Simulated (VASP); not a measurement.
Wanted: the native input for a VASP 6.6.1 run.

* Task: electric field gradients
* Functional: PBE
* Potentials or basis: VASP PAW PBE potentials, release 64 (Ti_sv)
* Cutoff: 520 eV
* k mesh: 11 × 11 × 11
* Occupations: fermi-dirac, width 0.05 eV
* Spin: no spin polarisation
* Dipole correction: no
* Further INCAR settings: ALGO = Normal; EDIFF = 1e-08; NBANDS = 19

The structure of Ti lies in POSCAR:

```
Ti
1.0
    0.0000000000      2.8108491397      2.8108491397
    2.8108491397      0.0000000000      2.8108491397
    2.8108491397      2.8108491397      0.0000000000
Ti
2
Direct
    0.0000000000      0.0000000000      0.0000000000
    0.2500000000      0.2500000000      0.2500000000
```

This cell differs from its parent crystal: volume scaled by 0.97.

The input as run:

INCAR

```
PREC     = Accurate       # precision mode
ENCUT    = 520            # plane-wave cutoff, eV
EDIFF    = 1E-8           # SCF threshold, eV
ISMEAR   = -1             # smearing method
SIGMA    = 0.05           # smearing width, eV
LREAL    = False          # projectors in reciprocal space
LASPH    = True           # aspherical terms in the spheres
NELM     = 60             # most SCF steps
ALGO     = Normal         # electronic algorithm
ISIF     = 2              # what is computed and relaxed
LWAVE    = False          # write WAVECAR
LCHARG   = False          # write CHGCAR
GGA      = PE             # functional
LEFG     = True         
NBANDS   = 19             # bands
```

KPOINTS

```
Automatic mesh
0
Gamma
  11 11 11
```

Potentials or basis: VASP PAW PBE potentials, release 64 (Ti_sv).

The run is started by

```bash
$ cat potpaw_PBE.64/Ti_sv/POTCAR > POTCAR
$ mpirun -np 1 vasp_std > vasp.out
```

Results of the run:

- Pressure: 1.2 GPa
- Band gap on the k mesh: zero (band 12 reaches 5.67 eV, above the bottom of band 13 at 5.46 eV)

Caveat: without QUAD_EFG the Cq values of the log hold for a quadrupole moment of 1 mb, not for the nuclei.

Wall time 41 s on 1 thread of Intel(R) Xeon(R) Platinum 8488C (Sapphire Rapids), on a shared host, peak memory 0.19 GiB.
